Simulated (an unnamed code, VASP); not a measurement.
## Ge in VASP and in the unnamed code

The input INCAR:

```
PREC     = Accurate       # precision mode
ENCUT    = 520            # plane-wave cutoff, eV
EDIFF    = 1E-6           # SCF threshold, eV
ISMEAR   = 0              # smearing method
SIGMA    = 0.15           # smearing width, eV
LREAL    = False          # projectors in reciprocal space
LASPH    = True           # aspherical terms in the spheres
NELM     = 100            # most SCF steps
ALGO     = Normal         # electronic algorithm
ISIF     = 2              # what is computed and relaxed
LWAVE    = False          # write WAVECAR
LCHARG   = True           # write CHGCAR
GGA      = PS             # functional
LELF     = True           # ELF
LVHAR    = True         
NBANDS   = 13             # bands
```

File KPOINTS:

```
regular mesh
0
Gamma
  28 28 26
```

POSCAR

```
Ge
1.0
    1.4015477716     -2.5540192464      0.0000000000
    1.4015477716      2.5540192464      0.0000000000
    0.0000000000      0.0000000000      2.5717766702
Ge
1
Direct
    0.5000000000      0.5000000000      0.0000000000
```

Input for the unnamed code:

```yaml
crystal:
  lattice:
    - [1.4015477716, -2.5540192464, 0.0]
    - [1.4015477716, 2.5540192464, 0.0]
    - [0.0, 0.0, 2.5717766702]
  atoms:
    - { symbol: Ge, position: [0.5, 0.5, 0.0] }
basis:
  ecutwfc: 420
kpoints:
  mp_grid: { grid: [28, 28, 26] }
hamiltonian:
  xc: pbesol
scf:
  occupations: { method: gaussian, width: 0.15 }
output:
  forces: true
  stress: true
  eigenvalues: true
```

Alike in both runs: task single point; functional PBEsol; k mesh 28 × 28 × 26; occupations gaussian, width 0.15 eV; no spin polarisation.

|  | VASP | unnamed code |
| --- | --- | --- |
| version | VASP 6.6.1 | unnamed code |
| potentials or method | VASP PAW PBE potentials, release 64 (Ge_d) | scalar-relativistic, plane waves, PAW |
| plane-wave cutoff (eV) | 520 | 420 |
| valence electrons in the cell | 14 | 14 |

The unnamed code gave:

| Property | Result |
| --- | --- |
| gap on the k mesh at the Fermi level (eV) | none |
| pressure (GPa) | 0.2 |
| traceless stress, the component that is largest in VASP (GPa) | 5.36 |

Estimate VASP's values.

gap on the k mesh at the Fermi level (eV): none; pressure (GPa): 0.0; traceless stress, the component that is largest in VASP (GPa): 5.30.

VASP's potentials were made for PBE, not for PBEsol. A gap of «none» marks a metal or a gap that the smearing closes. The functional is the same, so the differences come from potentials, cutoffs and numerics.

Cost of the runs:

- unnamed code: 28 s of wall time on 1 thread of an Arm Neoverse V2, started by `dft run input.yaml --threads 1 --pin off --max-ram 2560MiB --backend cpu --events-out ev --progress --plain --runs-dir out`.

Each run was timed once on a shared host, so it is rough. A run may also have computed things that aren't shown. The unnamed code was a development build. These times show the scale of the cost.
